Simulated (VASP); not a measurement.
Wanted: the native input for a VASP 6.6.1 run.

```yaml
Task: single point
Functional: LDA
Potentials_or_basis: VASP PAW LDA potentials, release 64 (W_sv, P)
Cutoff: 500 eV
k_mesh: 12 × 12 × 12
Occupations: fermi-dirac, width 0.1 eV
Spin: no spin polarisation
Dipole_correction: no
Further_INCAR_settings: ALGO = Normal; EDIFF = 1e-06; NBANDS = 16
```

The structure of PW (zincblende type) lies in POSCAR:

```
PW
1.0
    0.0000000000      2.0468074028      2.0468074028
    2.0468074028      0.0000000000      2.0468074028
    2.0468074028      2.0468074028      0.0000000000
W P
1 1
Direct
    0.0000000000      0.0000000000      0.0000000000
    0.2500000000      0.2500000000      0.2500000000
```

These files were run (other wordings do the same):

INCAR

```
PREC = Accurate
ENCUT = 500
EDIFF = 1E-6
ISMEAR = -1
SIGMA = 0.1
LREAL = F
LASPH = T
NELM = 120
ALGO = Normal
ISIF = 2
LWAVE = F
LCHARG = T
GGA = CA
LELF = T
LVHAR = T
NBANDS = 16
GGA_COMPAT = F
```

KPOINTS

```
Automatic mesh
0
Gamma
  12 12 12
```

Potentials or basis: VASP PAW LDA potentials, release 64 (W_sv, P).

Launch:

```console
$ cat potpaw_LDA.64/W_sv/POTCAR potpaw_LDA.64/P/POTCAR > POTCAR
$ mpirun -np 1 vasp_std > vasp.out
```

Results of the run:

```json
{
 "Pressure": "575.2 GPa",
 "Band gap on the k mesh": "zero (an odd number of electrons rules out a gap without spin polarisation)"
}
```

Caveat: atoms lie so close that the PAW spheres overlap strongly, which falsifies energies and pressures; the cell stands under pressure; spin-orbit coupling is left out, which moves the levels of the heavy elements; an odd number of electrons without spin polarisation forces a metal; a magnetic or distorted state may lie lower.

Wall time 10 s on 1 thread of Intel Xeon 8481C (shared host), peak memory 0.14 GiB.
